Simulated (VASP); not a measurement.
The system is Ca.

```
Ca
1.0
    -2.24000    2.24000    2.24000
     2.24000   -2.24000    2.24000
     2.24000    2.24000   -2.24000
Ca
1
Direct
  0.00000 0.00000 0.00000
```

This isn't the form of Ca at room conditions, which is fcc.

Base run:

| Property | Result |
| --- | --- |
| Program | VASP 6.6.1 |
| Functional | PBEsol |
| Potentials or basis | VASP PAW PBE potentials, release 64 (Ca_sv) |
| Cutoff | 500 eV |
| k mesh | 10 × 10 × 10 |
| Occupations | fermi-dirac, width 0.05 eV |
| Spin | no spin polarisation |

Its results: band gap on the k mesh zero (bands 5 and 6 overlap by 0.27 eV); pressure -1.5 GPa.

Task: The run is repeated on the same cell with these changes: functional from PBEsol to r2SCAN; cutoff from 500 eV to 550 eV. What comes out?

Result: Band gap on the k mesh zero (bands 5 and 6 overlap by 0.40 eV); pressure -0.6 GPa.

Caveats: the PAW data sets were made with another functional, which shifts forces and pressure a little.

Wall time of the runs: PBEsol single point, 12 s; r2SCAN single point, 63 s. They ran on one MPI rank of AMD EPYC 7R13 (Zen 3). Launch command: `mpirun -np 1 vasp_std > vasp.out`. The times give a sense of scale, and aren't a controlled comparison. The hosts were shared with other jobs, which can slow a run.
